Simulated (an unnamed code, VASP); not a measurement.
# One calculation of C, two programs

File INCAR:

```
PREC     = Accurate       # precision mode
ENCUT    = 520            # plane-wave cutoff, eV
EDIFF    = 1E-6           # SCF threshold, eV
ISMEAR   = -1             # smearing method
SIGMA    = 0.01           # smearing width, eV
LREAL    = F              # projectors in reciprocal space
LASPH    = T              # aspherical terms in the spheres
NELM     = 150            # most SCF steps
ALGO     = Normal         # electronic algorithm
ISIF     = 2              # what is computed and relaxed
LWAVE    = F              # write WAVECAR
LCHARG   = F              # write CHGCAR
ISPIN    = 2              # spin polarisation
MAGMOM   = 2              # initial moments
LORBIT   = 11             # projections on sites
GGA      = PE             # functional
NBANDS   = 12             # bands
ISYM     = 0
```

KPOINTS

```
regular mesh
0
Gamma
  1 1 1
```

Contents of POSCAR:

```
C
1.0
   14.0000000000      0.0000000000      0.0000000000
    0.0000000000     14.4000000000      0.0000000000
    0.0000000000      0.0000000000     14.8000000000
C
1
Direct
    0.5000000000      0.5000000000      0.5000000000
```

Input for the unnamed code:

```yaml
crystal:
  lattice:
    - [14.0, 0.0, 0.0]
    - [0.0, 14.4, 0.0]
    - [0.0, 0.0, 14.8]
  atoms:
    - { symbol: C, position: [0.5, 0.5, 0.5], spin: 2.0 }
  symmetry: { detect: false, time_reversal: true }
hamiltonian:
  xc: pbe
  pseudopotentials:
    kind: paw
    paw:
      C: "pseudopotentials/C.paw"
basis:
  ecutwfc: 420
  fft_grid_basis: typed
kpoints:
  mp_grid: { grid: [1, 1, 1], shift: [0, 0, 0] }
magnetization:
  spin_polarized: true
scf:
  occupations: { method: fermi_dirac, width: 0.01 }
output:
  write_density: true
  write_potential: true
  elf: true
  volumetric_format: npy
```

Alike in both runs: task single point; functional PBE; k mesh 1 × 1 × 1; occupations fermi-dirac, width 0.01 eV; collinear spin.

|  | VASP | unnamed code |
| --- | --- | --- |
| version | VASP 6.6.1 | unnamed code |
| potentials or method | VASP PAW PBE potentials, release 64 (C) | plane waves (420 eV) with PAW, scalar-relativistic |
| plane-wave cutoff (eV) | 520 | 420 |
| valence electrons in the cell | 4 | 4 |

The unnamed code gave:

| Item | Value |
| --- | --- |
| gap on the k mesh at the Fermi level (eV) | 0.51 |
| net moment per atom (μB) | 2.00 |
| size of the moment on the site where the two differ most (μB) | 2.00 |

**Question.** Estimate VASP's values.

**Answer.** gap on the k mesh at the Fermi level (eV): 2.48; net moment per atom (μB): 2.00; size of the moment on the site where the two differ most (μB): 0.99.

Site moments also hang on the region over which each program counts them. The unnamed code's warnings: xc potential rough in thin density.

How long it took:

- unnamed code: 25 s of wall time on 4 threads of an Arm Neoverse V2, started by `dft run input.yaml --threads 4 --pin off --max-ram 10240MiB --backend cpu --events-out ev --progress --plain --runs-dir out`.

Each time is that of a single run on a shared host, so it is rough. A time includes anything else that the run computed. The unnamed code was a development build.
